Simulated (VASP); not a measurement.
Wanted: the native input for a VASP 6.6.1 run.

```
Task                   : single point
Functional             : PBEsol
Potentials or basis    : VASP PAW PBE potentials, release 64 (Ru_pv, Al)
Cutoff                 : 500 eV
k mesh                 : 14 × 14 × 14
Occupations            : gaussian, width 0.1 eV
Spin                   : no spin polarisation
Dipole correction      : no
Further INCAR settings : ALGO = Normal; EDIFF = 1e-06; NBANDS = 16
```

The structure of AlRu lies in POSCAR:

```
AlRu
1.0
    2.9761986886      0.0000000000      0.0000000000
    0.0000000000      2.9761986886      0.0000000000
    0.0000000000      0.0000000000      2.9761986886
Ru Al
1 1
Direct
    0.0000000000      0.0000000000      0.0000000000
    0.5000000000      0.5000000000      0.5000000000
```

One way to write it, as run:

INCAR

```
SYSTEM = AlRu
ALGO     = Normal         ! electronic algorithm
EDIFF    = 1E-6           ! SCF threshold, eV
ENCUT    = 500            ! plane-wave cutoff, eV
GGA      = PS             ! functional
GGA_COMPAT= .False.      
ISIF     = 2              ! what is computed and relaxed
ISMEAR   = 0              ! smearing method
LASPH    = .True.         ! aspherical terms in the spheres
LCHARG   = .True.         ! write CHGCAR
LELF     = .True.         ! ELF
LREAL    = .False.        ! projectors in reciprocal space
LVHAR    = .True.       
LWAVE    = .False.        ! write WAVECAR
NBANDS   = 16             ! bands
NELM     = 120            ! most SCF steps
PREC     = Accurate       ! precision mode
SIGMA    = 0.1            ! smearing width, eV
```

KPOINTS

```
k-points
0
Gamma
  14 14 14
  0 0 0
```

Potentials or basis: VASP PAW PBE potentials, release 64 (Ru_pv, Al).

The run is started by

```bash
$ cat potpaw_PBE.64/Ru_pv/POTCAR potpaw_PBE.64/Al/POTCAR > POTCAR
$ mpirun -np 1 vasp_std > vasp.out
```

Results of the run:

```
Pressure               : 0.1 GPa
Band gap on the k mesh : zero (an odd number of electrons rules out a gap without spin polarisation)
```

Caveat: the PAW data sets were made with another functional, which shifts forces and pressure a little.

Run time: 24 s on 1 thread of Intel Xeon 8481C, on a shared host, peak memory 0.17 GiB.
